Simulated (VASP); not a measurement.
A run of VASP 6.6.1 is set up as follows.

INCAR

```
SYSTEM = AgO2
PREC     = Accurate       ! precision mode
ENCUT    = 520            ! plane-wave cutoff, eV
EDIFF    = 1E-7           ! SCF threshold, eV
ISMEAR   = -1             ! smearing method
SIGMA    = 0.06122561905347299 ! smearing width, eV
LREAL    = .FALSE.        ! projectors in reciprocal space
LASPH    = .TRUE.         ! aspherical terms in the spheres
NELM     = 100            ! most SCF steps
ALGO     = Normal         ! electronic algorithm
ISIF     = 2              ! what is computed and relaxed
LWAVE    = .FALSE.        ! write WAVECAR
LCHARG   = .FALSE.        ! write CHGCAR
GGA      = PE             ! functional
NBANDS   = 18             ! bands
```

Contents of KPOINTS:

```
Automatic mesh
0
G
  36 36 36
  0 0 0
```

POSCAR

```
AgO2
1.0
    0.0000000000      2.5282597599      2.5282597599
    2.5282597599      0.0000000000      2.5282597599
    2.5282597599      2.5282597599      0.0000000000
Ag O
1 2
Direct
    0.0000000000      0.0000000000      0.0000000000
    0.2500000000      0.2500000000      0.2500000000
    0.7500000000      0.7500000000      0.7500000000
```

Potentials or basis: VASP PAW PBE potentials, release 64 (Ag, O).

Command:

```bash
$ cat potpaw_PBE.64/Ag/POTCAR potpaw_PBE.64/O/POTCAR > POTCAR
$ mpirun -np 1 vasp_std > vasp.out
```

**Question.** Estimate the band gap on the k mesh.

**Answer.** Zero (an odd number of electrons rules out a gap without spin polarisation).

**Question.** Predict the pressure.

**Answer.** 10.3 GPa.

Caveat: the cell stands under pressure; an odd number of electrons without spin polarisation forces a metal; a magnetic or distorted state may lie lower.

Timing: the PBE single point behind this (3 atoms in its input) needed 20 min of wall time on one MPI rank of AMD EPYC 7R13. The host was shared with other jobs.
